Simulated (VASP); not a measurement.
Set up this calculation in VASP 6.6.1, as the native input.

- Task: single point
- Functional: PBE
- Potentials or basis: VASP PAW PBE potentials, release 64 (Ge_d)
- Cutoff: 410 eV
- k mesh: 6 × 6 × 1
- Occupations: gaussian, width 0.03 eV
- Spin: no spin polarisation
- Dipole correction: no
- Further INCAR settings: ALGO = Normal; EDIFF = 1e-06; NBANDS = 126

The structure of Ge (an interface model) lies in POSCAR:

```
Ge
1.0
    4.0740339221      0.0000000000      0.0000000000
   -2.0370170118      3.5282168522      0.0000000000
    0.0000000000      0.0000000000     26.6114810653
Ge
16
Direct
    0.0000000000      0.0000000000      0.0000000000
    0.0000000000      0.0000000000      0.0937499845
    0.3333330000      0.6666670000      0.1250000048
    0.3333330000      0.6666670000      0.2187499893
    0.6666670000      0.3333330000      0.2499999714
    0.6666670000      0.3333330000      0.3437499559
    0.0000000000      0.0000000000      0.3749999762
    0.0000000000      0.0000000000      0.4687499607
    0.3333330000      0.6666670000      0.4999999428
    0.3333330000      0.6666670000      0.5937499273
    0.0000000000      0.0000000000      0.6249999476
    0.0000000000      0.0000000000      0.7187499321
    0.6666670000      0.3333330000      0.7499999142
    0.6666670000      0.3333330000      0.8437498988
    0.3333330000      0.6666670000      0.8749999190
    0.3333330000      0.6666670000      0.9687499035
```

These files were run (other wordings do the same):

INCAR

```
SYSTEM = Ge
PREC     = Accurate       ! precision mode
ENCUT    = 410            ! plane-wave cutoff, eV
EDIFF    = 1E-6           ! SCF threshold, eV
ISMEAR   = 0              ! smearing method
SIGMA    = 0.03           ! smearing width, eV
LREAL    = .FALSE.        ! projectors in reciprocal space
LASPH    = .TRUE.         ! aspherical terms in the spheres
NELM     = 120            ! most SCF steps
ALGO     = Normal         ! electronic algorithm
ISIF     = 2              ! what is computed and relaxed
LWAVE    = .FALSE.        ! write WAVECAR
LCHARG   = .FALSE.        ! write CHGCAR
GGA      = PE             ! functional
NBANDS   = 126            ! bands
GGA_COMPAT= .FALSE.
```

KPOINTS

```
Automatic mesh
0
G
  6 6 1
  0 0 0
```

Potentials or basis: VASP PAW PBE potentials, release 64 (Ge_d).

The run is started by

```sh
$ cat potpaw_PBE.64/Ge_d/POTCAR > POTCAR
$ mpirun -np 1 vasp_std > vasp.out
```

Results of the run:

```
Pressure               : -0.3 GPa
Largest force          : 0.105 eV/Å
Band gap on the k mesh : 0.02 eV
```

It took 9.9 min on 1 thread of Intel Xeon 8259CL (shared host), peak memory 0.4 GiB.
